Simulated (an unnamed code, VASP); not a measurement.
# One calculation of Si4O, two programs

The input INCAR:

```
SYSTEM = Si4O
PREC = Accurate
ENCUT = 520
EDIFF = 1E-6
ISMEAR = 0
SIGMA = 0.05
LREAL = .FALSE.
LASPH = .TRUE.
NELM = 150
ALGO = Normal
ISIF = 2
LWAVE = .FALSE.
LCHARG = .FALSE.
ISPIN = 2
MAGMOM = 0 0 0 0 2
LORBIT = 11
LDIPOL = .TRUE.
IDIPOL = 3
DIPOL = 0.5 0.5 0.327
GGA = PE
IVDW = 12
NBANDS = 23
```

The input KPOINTS:

```
regular mesh
0
G
  7 7 1
  0 0 0
```

The input POSCAR:

```
Si4O
1.0
    3.8333442603      0.0000000000      0.0000000000
    0.0000000000      3.8333442603      0.0000000000
    0.0000000000      0.0000000000     21.1034818054
Si O
4 1
Direct
    0.0000000000      0.5000000000      0.1895421825
    0.0000000000      0.0000000000      0.2537634268
    0.5000000000      0.0000000000      0.3207061911
    0.5000000000      0.5000000000      0.3839879068
    0.5000000000      1.0000000000      0.4882361072
```

Input for the unnamed code:

```yaml
crystal:
  lattice:
    - [3.8333442603, 0.0, 0.0]
    - [0.0, 3.8333442603, 0.0]
    - [0.0, 0.0, 21.1034818054]
  atoms:
    - { symbol: Si, position: [0.0, 0.5, 0.1895421825] }
    - { symbol: Si, position: [0.0, 0.0, 0.2537634268] }
    - { symbol: Si, position: [0.5, 0.0, 0.3207061911] }
    - { symbol: Si, position: [0.5, 0.5, 0.3839879068] }
    - { symbol: O, position: [0.5, 1.0, 0.4882361072], spin: 2.0 }
basis:
  ecutwfc: 420
kpoints:
  mp_grid: { grid: [7, 7, 1] }
hamiltonian:
  xc: pbe
  pseudopotentials: { kind: paw, paw: { folder: soft_1 } }
  dispersion: d3bj
scf:
  occupations: { method: gaussian, width: 0.05 }
output:
  forces: true
  eigenvalues: true
  populations: true
magnetization:
  spin_polarized: true
efield:
  axis: 3
  dipole_correction: true
  ramp_width: 0.04
```

Alike in both runs: task single point; functional PBE; dispersion D3(BJ); k mesh 7 × 7 × 1; occupations gaussian, width 0.05 eV; collinear spin.

|  | VASP | unnamed code |
| --- | --- | --- |
| version | VASP 6.6.1 | unnamed code |
| potentials or method | VASP PAW PBE potentials, release 64 (Si, O) | scalar-relativistic, plane waves, PAW |
| plane-wave cutoff (eV) | 520 | 420 |
| valence electrons in the cell | 22 | 22 |

VASP gave:

```
gap on the k mesh at the Fermi level (eV)                     : none
rms of the force components (eV/Å)                            : 0.495
net moment per atom (μB)                                      : 0.26
size of the moment on the site where the two differ most (μB) : 1.12
```

Task: Which values does the unnamed code return?

Result: gap on the k mesh at the Fermi level (eV): none; rms of the force components (eV/Å): 0.497; net moment per atom (μB): 0.26; size of the moment on the site where the two differ most (μB): 1.38.

Site moments also hang on the region over which each program counts them. Atom by atom the forces differ by 0.003 eV/Å (rms over components). A gap of «none» marks a metal or a gap that the smearing closes.

How long it took:

|  | unnamed code | VASP |
| --- | --- | --- |
| wall time | 81 s | not given |
| run on | 1 thread | 1 core |
| processor | Arm Neoverse N1 | Intel Xeon Platinum 8488C (Sapphire Rapids) |
| launch command | `dft run input.yaml --threads 1 --pin off --max-ram 3072MiB --backend cpu --events-out ev --progress --plain --runs-dir out` | `mpirun -np 1 vasp_std > vasp.out` |

Each run was timed once on a host shared with other jobs, which can slow it. A run may also have computed things that aren't shown. The unnamed code was a development build. These times show the scale of the cost.
